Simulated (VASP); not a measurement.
# KBr (Fm-3m) in VASP: single point with HSE06

Aim: the single point of KBr with HSE06.

All numbers are computed with VASP 6.6.1; they aren't measurements. Logs are shortened: lines on timing, memory, paths and dates and some standing lists are left out, and cuts for length are marked.

### 1 The cell of the first run

It takes space group Fm-3m (No. 225, cubic). Conventional cell: a = 6.600 Å, b = 6.600 Å, c = 6.600 Å, α = 90.00°, β = 90.00°, γ = 90.00°. K (site symmetry m-3m) has 6 Br at 3.30 Å within 4.3 Å. Within 4.3 Å of Br (site symmetry m-3m) lie 6 K at 3.30 Å.

### 2 Single point, HSE06

Input file POSCAR:

```
KBr
1.0
    0.0000000000      3.3000000000      3.3000000000
    3.3000000000      0.0000000000      3.3000000000
    3.3000000000      3.3000000000      0.0000000000
K Br
1 1
Direct
    0.0000000000      0.0000000000      0.0000000000
    0.5000000000      0.5000000000      0.5000000000
```

Input file INCAR.step1:

```
ALGO = Normal
EDIFF = 1E-5
ENCUT = 400
GGA = PE
GGA_COMPAT = False
ISIF = 2
ISMEAR = 0
LASPH = True
LCHARG = False
LREAL = False
LWAVE = True
NBANDS = 15
NELM = 120
PREC = Accurate
SIGMA = 0.01
```

Input file INCAR.step2:

```
ALGO = Normal
EDIFF = 1E-6
ENCUT = 400
GGA = PE
GGA_COMPAT = False
HFSCREEN = 0.2079
ISIF = 2
ISMEAR = 0
ISTART = 1
LASPH = True
LCHARG = False
LHFCALC = True
LREAL = False
LWAVE = False
NBANDS = 15
NELM = 120
PREC = Accurate
PRECFOCK = Normal
SIGMA = 0.01
```

Input file KPOINTS:

```
k-points
0
Gamma
  3 3 3
```

Potentials or basis: VASP PAW PBE potentials, release 64 (K_sv, Br).

On the command line:

```
$ cat potpaw_PBE.64/K_sv/POTCAR potpaw_PBE.64/Br/POTCAR > POTCAR
$ cp INCAR.step1 INCAR
$ mpirun -np 1 vasp_std > vasp.out
$ cp INCAR.step2 INCAR
$ mpirun -np 1 vasp_std > vasp.out
```

OUTCAR:

```text
EDIFF = 1E-6
   ENCUT = 400
   GGA = PE
   HFSCREEN = 0.2079
   ISIF = 2
   ISMEAR = 0
   ISTART = 1
   LASPH = True
   LHFCALC = True
   LREAL = False
   NELM = 120
   PREC = Accurate
   PRECFOCK = Normal

 ion  position               nearest neighbor table
   1  0.000  0.000  0.000-   2 3.30   2 3.30   2 3.30   2 3.30   2 3.30   2 3.30
   2  0.500  0.500  0.500-   1 3.30   1 3.30   1 3.30   1 3.30   1 3.30   1 3.30

  LATTYP: Found a face centered cubic cell.
 ALAT       =     6.6000000000

  Lattice vectors:

 A1 = (   0.0000000000,   3.3000000000,   3.3000000000)
 A2 = (   3.3000000000,   0.0000000000,   3.3000000000)
 A3 = (   3.3000000000,   3.3000000000,   0.0000000000)

Analysis of symmetry for initial positions (statically):
=====================================================================
 Subroutine PRICEL returns:
 Original cell was already a primitive cell.

 Routine SETGRP: Setting up the symmetry group for a
 face centered cubic supercell.

 Subroutine GETGRP returns: Found 48 space group operations
 (whereof 48 operations were pure point group operations)
 out of a pool of 48 trial point group operations.

The static configuration has the point symmetry O_h .

Analysis of symmetry for dynamics (positions and initial velocities):
=====================================================================
 Subroutine PRICEL returns:
 Original cell was already a primitive cell.

 Routine SETGRP: Setting up the symmetry group for a
 face centered cubic supercell.

 Subroutine GETGRP returns: Found 48 space group operations
 (whereof 48 operations were pure point group operations)
 out of a pool of 48 trial point group operations.

The dynamic configuration has the point symmetry O_h .

 Subroutine INISYM returns: Found 48 space group operations
 (whereof 48 operations are pure point group operations),
 and found     1 'primitive' translations

----------------------------------------------------------------------------------------

                                     Primitive cell

  volume of cell :      71.8740

  direct lattice vectors                    reciprocal lattice vectors
     0.000000000  3.300000000  3.300000000    -0.151515152  0.151515152  0.151515152
     3.300000000  0.000000000  3.300000000     0.151515152 -0.151515152  0.151515152
     3.300000000  3.300000000  0.000000000     0.151515152  0.151515152 -0.151515152

  length of vectors
     4.666904756  4.666904756  4.666904756     0.262431941  0.262431941  0.262431941

  position of ions in fractional coordinates (direct lattice)
     0.000000000  0.000000000  0.000000000
     0.500000000  0.500000000  0.500000000

  ion indices of the primitive-cell ions
   primitive index   ion index
                 1           1
                 2           2

----------------------------------------------------------------------------------------

 KPOINTS: k-points

Automatic generation of k-mesh.
 Grid dimensions read from file:
 generate k-points for:    3    3    3

 Generating k-lattice:

  Cartesian coordinates                     Fractional coordinates (reciprocal lattice)
    -0.050505051  0.050505051  0.050505051     0.333333333  0.000000000  0.000000000
     0.050505051 -0.050505051  0.050505051     0.000000000  0.333333333  0.000000000
     0.050505051  0.050505051 -0.050505051     0.000000000  0.000000000  0.333333333

  Length of vectors
     0.087477314  0.087477314  0.087477314

  Shift w.r.t. Gamma in fractional coordinates (k-lattice)
     0.000000000  0.000000000  0.000000000

 Subroutine IBZKPT returns following result:
 ===========================================

 Found      4 irreducible k-points:

 Following reciprocal coordinates:
            Coordinates               Weight
  0.000000  0.000000  0.000000      1.000000
  0.333333  0.000000  0.000000      8.000000
  0.333333  0.333333  0.000000      6.000000
 -0.333333  0.333333  0.000000     12.000000
   k-points           NKPTS =      4   k-points in BZ     NKDIM =     27   number of bands    NBANDS=     15
   number of dos      NEDOS =    301   number of ions     NIONS =      2
   total plane-waves  NPLWV =  27000
   dimension x,y,z NGX =    30 NGY =   30 NGZ =   30
   dimension x,y,z NGXF=    60 NGYF=   60 NGZF=   60
   ions per type =               1   1
   NGX,Y,Z   is equivalent  to a cutoff of  10.69, 10.69, 10.69 a.u.
   NGXF,Y,Z  is equivalent  to a cutoff of  21.37, 21.37, 21.37 a.u.
 SYSTEM =  unknown system
   PREC   = accura    normal or accurate (medium, high low for compatibility)
   ISTART =      1    job   : 0-new  1-cont  2-samecut
   ICHARG =      0    charge: 1-file 2-atom 10-const
   ISPIN  =      1    spin polarized calculation?
   LNONCOLLINEAR =      F non collinear calculations
   LSORBIT =      F    spin-orbit coupling
   LASPH  =      T    aspherical Exc in radial PAW
   ENCUT  =  400.0 eV  29.40 Ry    5.42 a.u.   7.61  7.61  7.61*2*pi/ulx,y,z
   NELM   =    120;   NELMIN=  2; NELMDL=  0     # of ELM steps
   EDIFF  = 0.1E-05   stopping-criterion for ELM
   LREAL  =      F    real-space projection
   EDIFFG = 0.1E-04   stopping-criterion for IOM
   NSW    =      0    number of steps for IOM
   IBRION =     -1    ionic relax: 0-MD 1-quasi-New 2-CG
   NFREE  =      0    steps in history (QN), initial steepest desc. (CG)
   ISIF   =      2    stress and relaxation
   ISYM   =      3    0-nonsym 1-usesym 2-fastsym
   POTIM  = 0.5000    time-step for ionic-motion
   TEBEG  =    0.0;   TEEND  =   0.0 temperature during run
   PSTRESS=    0.0 pullay stress
   NELECT =      16.0000    total number of electrons
   NUPDOWN=      -1.0000    fix difference up-down
   EMIN   =  10.00;   EMAX   =-10.00  energy-range for DOS
   EFERMI =   0.00;   METHOD = LEGACY
   ISMEAR =     0;   SIGMA  =   0.01  broadening in eV -4-tet -1-fermi 0-gaus
   EFERMI_NEDOS =   21; number of points for ismear=-14 and -15
   IALGO  =     38    algorithm
   IMIX   =      1    mixing-type and parameters
     AMIX     =   0.40;   BMIX     =  1.00
     AMIX_MAG =   1.60;   BMIX_MAG =  1.00
  volume/ion in A,a.u.               =      35.94       242.51
  Fermi-wavevector in a.u.,A,eV,Ry     =   0.992181  1.874950 13.393889  0.984423
  Thomas-Fermi vector in A             =   2.123975
   LORBIT       =      0    0 simple, 1 ext, 2 COOP (PROOUT), +10 PAW based schemes
   GGA     = PE    functional components
   LHFCALC =     T    Hartree Fock is set to
   PRECFOCK=normal    Normal, Fast or Accurate (Low or Medium for compatibility)
   ENCUT4O =  -1.0   cutoff for four orbital integrals eV
   NKREDX  =     1    reduce k-point grid by
   NKREDY  =     1    reduce k-point grid by
   NKREDZ  =     1    reduce k-point grid by
   AEXX    =    0.2500 exact exchange contribution
   HFSCREEN=    0.2079 screening length (either q_TF or 0.3 A-1)
   HFSCREENC=   0.2079 screening length for correlation (either q_TF or 0.3 A-1)
   ENCUTFOCK=  -1.0 apply spherical cutoff to Coloumb kernel
   IVDW    =     0    specifies the selected vdW correction
   LEPSILON=     F    determine dielectric tensor
   LRPA    =     F    only Hartree local field effects (RPA)
 non-spin polarized calculation
 Gauss-broadening in eV      SIGMA  =   0.01
  energy-cutoff  :      400.00
  volume of cell :       71.87
 maximum number of plane-waves:      1308
 NGX is ok and might be reduce to    30

 number of electron      16.0000002 magnetization

 Free energy of the ion-electron system (eV)
  ---------------------------------------------------
  ext. energy  EPLUGINS =         0.00000000
  ---------------------------------------------------
  free energy    TOTEN  =        -7.16460115 eV

  energy without entropy =       -7.16460115  energy(sigma->0) =       -7.16460115

 E-fermi :  -2.4621     XC(G=0):  -6.1815

 val. band max:       -2.6103792952   @ k =   0.0000   0.0000   0.0000
 cond. band min:       2.9918624969   @ k =   0.0000   0.0000   0.0000
 fundamental gap:      5.6022417922
 Fermi energy:        -2.4620656244

 k-point     1 :       0.0000    0.0000    0.0000
  band No.  band energies     occupation
      1     -32.5809      2.00000
      2     -15.9305      2.00000
      3     -14.7040      2.00000
      4     -14.7040      2.00000
      5     -14.7040      2.00000
      6      -2.6104      2.00000
      7      -2.6104      2.00000
      8      -2.6104      2.00000
      9       2.9919      0.00000
     10       6.3574      0.00000
     11       6.3574      0.00000
     12       6.3574      0.00000
     13       7.3074      0.00000
     14       7.3074      0.00000
     15      10.1407      0.00000

 k-point     2 :       0.3333    0.0000    0.0000
  band No.  band energies     occupation
      1     -32.5765      2.00000
      2     -16.0643      2.00000
      3     -14.7067      2.00000
      4     -14.7067      2.00000
      5     -14.5033      2.00000
      6      -3.5808      2.00000
      7      -2.8716      2.00000
      8      -2.8716      2.00000
      9       4.7719      0.00000
     10       6.4146      0.00000
     11       7.6195      0.00000
     12       7.6195      0.00000
     13       8.6116      0.00000
     14       8.6116      0.00000
     15      10.4788      0.00000

 k-point     3 :       0.3333    0.3333    0.0000
  band No.  band energies     occupation
      1     -32.5752      2.00000
      2     -15.9241      2.00000
      3     -14.7317      2.00000
      4     -14.7317      2.00000
      5     -14.6649      2.00000
      6      -3.4671      2.00000
      7      -2.8530      2.00000
      8      -2.8530      2.00000
      9       4.7829      0.00000
     10       5.2004      0.00000
     11       8.0473      0.00000
     12       8.2911      0.00000
     13       8.8997      0.00000
     14       8.8997      0.00000
     15       9.9583      0.00000

 k-point     4 :      -0.3333    0.3333    0.0000
  band No.  band energies     occupation
      1     -32.5737      2.00000
      2     -15.9677      2.00000
      3     -14.7700      2.00000
      4     -14.7209      2.00000
      5     -14.5739      2.00000
      6      -3.4387      2.00000
      7      -3.2549      2.00000
      8      -2.9706      2.00000
      9       5.5930      0.00000
     10       6.7273      0.00000
     11       7.2808      0.00000
     12       8.0147      0.00000
     13       8.7638      0.00000
     14       9.4391      0.00000
     15      10.5127      0.00000

------------------------ aborting loop because EDIFF is reached ----------------------------------------

  FORCE on cell =-STRESS in cart. coord.  units (eV):
  Direction    XX          YY          ZZ          XY          YZ          ZX
  --------------------------------------------------------------------------------------
  -------------------------------------------------------------------------------------
  Total        0.2241308      0.2241308      0.2241308      0.0000000      0.0000000     -0.0000000
  in kB        4.9962055      4.9962055      4.9962055      0.0000000      0.0000000     -0.0000000
  external PRESSURE =       4.9962055 kB  Pullay stress =       0.0000000 kB

 VOLUME and BASIS-vectors are now :
 -----------------------------------------------------------------------------
  energy-cutoff  :      400.00
  volume of cell :       71.87
      direct lattice vectors                 reciprocal lattice vectors
     0.000000000  3.300000000  3.300000000    -0.151515152  0.151515152  0.151515152
     3.300000000  0.000000000  3.300000000     0.151515152 -0.151515152  0.151515152
     3.300000000  3.300000000  0.000000000     0.151515152  0.151515152 -0.151515152

 POSITION                                       TOTAL-FORCE (eV/Angst)
 -----------------------------------------------------------------------------------
      0.00000      0.00000      0.00000        -0.000000     -0.000000      0.000000
      3.30000      3.30000      3.30000         0.000000      0.000000      0.000000
 -----------------------------------------------------------------------------------
    total drift:                                0.000000     -0.000000      0.000000

  FREE ENERGIE OF THE ION-ELECTRON SYSTEM (eV)
  ---------------------------------------------------
  free  energy   TOTEN  =        -7.1646011497 eV

  energy  without entropy=       -7.1646011497  energy(sigma->0) =       -7.16460115
```

Wall time 64 s (1 thread of Intel Xeon (Emerald Rapids), shared host); peak memory 0.27 GiB.

What came out:

- Free energy: -7.1646 eV
- Pressure: 0.5 GPa
- Band gap on the k mesh: 5.60 eV

Caveat: the k points lie up to 0.55 Å⁻¹ apart; the PAW data sets were made with another functional, which shifts forces and pressure a little.
